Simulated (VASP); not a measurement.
# Al (Fm-3m) in VASP: further runs

Al is run at these levels: PBE, LDA; tasks: elastic constants, electric field gradients.

Everything below comes from runs of VASP 6.6.1. Logs are shortened: lines on timing, memory, paths and dates and some standing lists are left out, and cuts for length are marked.

### Step 1. The cell of the first run

It takes space group Fm-3m (No. 225, cubic). The conventional cell has a = 4.050 Å, b = 4.050 Å, c = 4.050 Å, α = 90.00°, β = 90.00°, γ = 90.00°. Within 3.8 Å of Al (site symmetry m-3m) lie 12 Al at 2.86 Å.

### Step 2. Elastic constants, PBE

Contents of INCAR:

```
PREC = Accurate
ENCUT = 500
EDIFF = 1E-8
ISMEAR = -1
SIGMA = 0.05
LREAL = False
LASPH = True
NELM = 120
ALGO = Normal
ISIF = 3
LWAVE = False
LCHARG = False
GGA = PE
IBRION = 6
NFREE = 2
POTIM = 0.015
NSW = 1
GGA_COMPAT = False
```

Contents of KPOINTS:

```
Automatic mesh
0
Gamma
  8 8 8
```

Contents of POSCAR:

```
Al
1.0
    0.0000000000      2.0248050000      2.0248050000
    2.0248050000      0.0000000000      2.0248050000
    2.0248050000      2.0248050000      0.0000000000
Al
1
Direct
    0.0000000000      0.0000000000      0.0000000000
```

Potentials or basis: VASP PAW PBE potentials, release 64 (Al).

Started as:

```bash
> cat potpaw_PBE.64/Al/POTCAR > POTCAR
> mpirun -np 1 vasp_std > vasp.out
```

OUTCAR:

```text
PREC = Accurate
   ENCUT = 500
   EDIFF = 1E-8
   ISMEAR = -1
   LREAL = False
   LASPH = True
   NELM = 120
   ISIF = 3
   GGA = PE
   IBRION = 6
   NFREE = 2
   POTIM = 0.015
   NSW = 1

 ion  position               nearest neighbor table
   1  0.000  0.000  0.000-

  LATTYP: Found a face centered cubic cell.
 ALAT       =     4.0496100000

  Lattice vectors:

 A1 = (   0.0000000000,   2.0248050000,   2.0248050000)
 A2 = (   2.0248050000,   0.0000000000,   2.0248050000)
 A3 = (   2.0248050000,   2.0248050000,   0.0000000000)

Analysis of symmetry for initial positions (statically):
=====================================================================
 Subroutine PRICEL returns:
 Original cell was already a primitive cell.

 Routine SETGRP: Setting up the symmetry group for a
 face centered cubic supercell.

 Subroutine GETGRP returns: Found 48 space group operations
 (whereof 48 operations were pure point group operations)
 out of a pool of 48 trial point group operations.

The static configuration has the point symmetry O_h .

Analysis of symmetry for dynamics (positions and initial velocities):
=====================================================================
 Subroutine PRICEL returns:
 Original cell was already a primitive cell.

 Routine SETGRP: Setting up the symmetry group for a
 face centered cubic supercell.

 Subroutine GETGRP returns: Found 48 space group operations
 (whereof 48 operations were pure point group operations)
 out of a pool of 48 trial point group operations.

The dynamic configuration has the point symmetry O_h .

 Subroutine INISYM returns: Found 48 space group operations
 (whereof 48 operations are pure point group operations),
 and found     1 'primitive' translations

----------------------------------------------------------------------------------------

                                     Primitive cell

  volume of cell :      16.6027

  direct lattice vectors                    reciprocal lattice vectors
     0.000000000  2.024805000  2.024805000    -0.246937359  0.246937359  0.246937359
     2.024805000  0.000000000  2.024805000     0.246937359 -0.246937359  0.246937359
     2.024805000  2.024805000  0.000000000     0.246937359  0.246937359 -0.246937359

  length of vectors
     2.863506692  2.863506692  2.863506692     0.427708053  0.427708053  0.427708053

  position of ions in fractional coordinates (direct lattice)
     0.000000000  0.000000000  0.000000000

  ion indices of the primitive-cell ions
   primitive index   ion index
                 1           1

----------------------------------------------------------------------------------------

 KPOINTS: Automatic mesh

Automatic generation of k-mesh.
 Grid dimensions read from file:
 generate k-points for:    8    8    8

 Generating k-lattice:

  Cartesian coordinates                     Fractional coordinates (reciprocal lattice)
    -0.030867170  0.030867170  0.030867170     0.125000000  0.000000000  0.000000000
     0.030867170 -0.030867170  0.030867170     0.000000000  0.125000000  0.000000000
     0.030867170  0.030867170 -0.030867170     0.000000000  0.000000000  0.125000000

  Length of vectors
[... 89 lines left out ...]
  volume of cell :       16.60
 maximum number of plane-waves:       444
 NGX is ok and might be reduce to    24
   NGX = 11   NGY = 11   NGZ = 11

--------------------------------------- Ionic step        1  -------------------------------------------

 number of electron       3.0000000 magnetization

 Free energy of the ion-electron system (eV)
  ---------------------------------------------------
  ext. energy  EPLUGINS =         0.00000000
  ---------------------------------------------------
  free energy    TOTEN  =        -3.74235311 eV

  energy without entropy =       -3.73824108  energy(sigma->0) =       -3.74029710

------------------------ aborting loop because EDIFF is reached ----------------------------------------

  FORCE on cell =-STRESS in cart. coord.  units (eV):
  Direction    XX          YY          ZZ          XY          YZ          ZX
  --------------------------------------------------------------------------------------
  -------------------------------------------------------------------------------------
  Total       -0.0485065     -0.0485065     -0.0485065      0.0000000     -0.0000000     -0.0000000
  in kB       -4.6809146     -4.6809146     -4.6809146      0.0000000     -0.0000000     -0.0000000
  external PRESSURE =      -4.6809146 kB  Pullay stress =       0.0000000 kB
[... 86 lines left out ...]
  FREE ENERGIE OF THE ION-ELECTRON SYSTEM (eV)
  ---------------------------------------------------
  free  energy   TOTEN  =        -3.7405704178 eV

  energy  without entropy=       -3.7367741015  energy(sigma->0) =       -3.73867226

[... ionic steps 4 to 12 ...]

--------------------------------------- Ionic step       13  -------------------------------------------

 number of electron       3.0000000 magnetization

------------------------ aborting loop because EDIFF is reached ----------------------------------------
[... 65 lines left out ...]
--------------------------------------- Ionic step       15  -------------------------------------------

 number of electron       3.0000000 magnetization

 Free energy of the ion-electron system (eV)
  ---------------------------------------------------
  ext. energy  EPLUGINS =         0.00000000
  ---------------------------------------------------
  free energy    TOTEN  =        -3.74235312 eV

  energy without entropy =       -3.73824108  energy(sigma->0) =       -3.74029710

 E-fermi :   7.9805     XC(G=0): -10.1731

 val. band max:        7.6177933304   @ k =  -0.2500   0.3750   0.1250
 cond. band min:       8.0722606143   @ k =   0.5000   0.2500   0.1250
 fundamental gap:      0.4544672839
 Fermi energy:         7.9805265687

 k-point     1 :       0.0000    0.0000    0.0000
  band No.  band energies     occupation
      1      -3.1548      2.00000
      2      20.5220      0.00000
      3      20.5220      0.00000
      4      20.5220      0.00000
      5      21.9673      0.00000
[... 177 lines left out ...]
 k-point    24 :      -0.3750    0.2500    0.1250
  band No.  band energies     occupation
      1       4.4107      2.00000
      2       4.6552      2.00000
      3      12.8957      0.00000
      4      13.3544      0.00000
      5      21.1804      0.00000

 [... further k-points ...]

------------------------ aborting loop because EDIFF is reached ----------------------------------------

  FORCE on cell =-STRESS in cart. coord.  units (eV):
  Direction    XX          YY          ZZ          XY          YZ          ZX
  --------------------------------------------------------------------------------------
  -------------------------------------------------------------------------------------
  Total       -0.0485063     -0.0485063     -0.0485063      0.0000000      0.0000000     -0.0000000
  in kB       -4.6809009     -4.6809009     -4.6809009      0.0000000      0.0000000     -0.0000000
  external PRESSURE =      -4.6809009 kB  Pullay stress =       0.0000000 kB
[... 16 lines left out ...]
  FREE ENERGIE OF THE ION-ELECTRON SYSTEM (eV)
  ---------------------------------------------------
  free  energy   TOTEN  =        -3.7423531151 eV

  energy  without entropy=       -3.7382410838  energy(sigma->0) =       -3.74029710

 INTERNAL STRAIN TENSORS FROM STRAINED CELLS
 ============================================

 INTERNAL STRAIN TENSOR FOR ION    1 for displacements in x,y,z  (eV/Angst):
          X           Y           Z          XY          YZ          ZX
  --------------------------------------------------------------------------------
  x     0.00000     0.00000    -0.00000     0.00000     0.00000     0.00000
  y     0.00000     0.00000     0.00000     0.00000     0.00000    -0.00000
  z    -0.00000     0.00000     0.00000     0.00000    -0.00000     0.00000

 INTERNAL STRAIN TENSORS FROM DISPLACED ATOMS
 ============================================

 INTERNAL STRAIN TENSOR FOR ION    1 for displacements in x,y,z  (eV/Angst):
          X           Y           Z          XY          YZ          ZX
  --------------------------------------------------------------------------------
  x     0.00000     0.00000     0.00000     0.00000     0.00000     0.00000
  y     0.00000     0.00000     0.00000     0.00000     0.00000     0.00000
  z     0.00000     0.00000     0.00000     0.00000     0.00000     0.00000

 Eigenvectors and eigenvalues of the dynamical matrix
 ----------------------------------------------------

   1 f  =    0.000000 THz     0.000000 2PiTHz    0.000000 cm-1     0.000000 meV
             X         Y         Z           dx          dy          dz
      0.000000  0.000000  0.000000     0.000000    0.000000    1.000000

   2 f  =    0.000000 THz     0.000000 2PiTHz    0.000000 cm-1     0.000000 meV
             X         Y         Z           dx          dy          dz
      0.000000  0.000000  0.000000    -0.937641    0.347605    0.000000

   3 f  =    0.000000 THz     0.000000 2PiTHz    0.000000 cm-1     0.000000 meV
             X         Y         Z           dx          dy          dz
      0.000000  0.000000  0.000000     0.347605    0.937641    0.000000

--------------------------------------------------------------------------------------------------------

 ELASTIC MODULI CONTR FROM IONIC RELAXATION (kBar)
 Direction    XX          YY          ZZ          XY          YZ          ZX
 --------------------------------------------------------------------------------
 XX           0.0000      0.0000      0.0000      0.0000      0.0000      0.0000
 YY           0.0000      0.0000      0.0000      0.0000      0.0000      0.0000
 ZZ           0.0000      0.0000      0.0000      0.0000      0.0000      0.0000
 XY           0.0000      0.0000      0.0000      0.0000      0.0000      0.0000
 YZ           0.0000      0.0000      0.0000      0.0000      0.0000      0.0000
 ZX           0.0000      0.0000      0.0000      0.0000      0.0000      0.0000
 --------------------------------------------------------------------------------

 TOTAL ELASTIC MODULI (kBar)
 Direction    XX          YY          ZZ          XY          YZ          ZX
 --------------------------------------------------------------------------------
 XX        2075.1633    162.9675    162.9675      0.0000     -0.0000     -0.0000
 YY         162.9675   2075.1633    162.9675     -0.0000      0.0000     -0.0000
 ZZ         162.9675    162.9675   2075.1633      0.0000      0.0000     -0.0000
 XY           0.0000     -0.0000      0.0000    -83.5883      0.0000      0.0000
 YZ          -0.0000      0.0000      0.0000      0.0000    -83.5883      0.0000
 ZX          -0.0000     -0.0000     -0.0000      0.0000      0.0000    -83.5883
 --------------------------------------------------------------------------------
```

Run time: 43 s. Hardware: 1 thread of AMD EPYC 9R45 (Zen 5), shared host; peak memory 0.12 GiB.

What came out:

* Elastic constants C11, C12, C44: 207, 16, -8 GPa
* Voigt bulk modulus: 80 GPa

Elastic tensor in Voigt notation (GPa, in the Cartesian axes of the cell as first typed):
```
207  16  16   0   0   0
 16 207  16   0   0   0
 16  16 207   0   0   0
  0   0   0  -8   0   0
  0   0   0   0  -8   0
  0   0   0   0   0  -8
```

Clamped-ion elastic tensor (GPa):
```
207  16  16   0   0   0
 16 207  16   0   0   0
 16  16 207   0   0   0
  0   0   0  -8   0   0
  0   0   0   0  -8   0
  0   0   0   0   0  -8
```

On the elastic constants: the cell is under a tension of 0.47 GPa (a pressure of −0.47 GPa), the mean of the first three numbers on OUTCAR's first "in kB" line. With IBRION = 6, VASP's tables follow a convention in which the nine constants of the upper-left block (C11, C12, …, C33) lack the cell's pressure, while stability, moduli and sound speeds follow from the slopes of stress against strain, which include it. So 0.47 GPa was taken from those nine, and the others, such as C44, are unchanged. That makes C11 207 GPa in place of 208. The table in the OUTCAR excerpt is as VASP printed it.

Caveat: the elastic tensor has a negative eigenvalue, so either the cell is unstable as it stands or the mesh is too thin.

(Continued in part 2 of 2.)
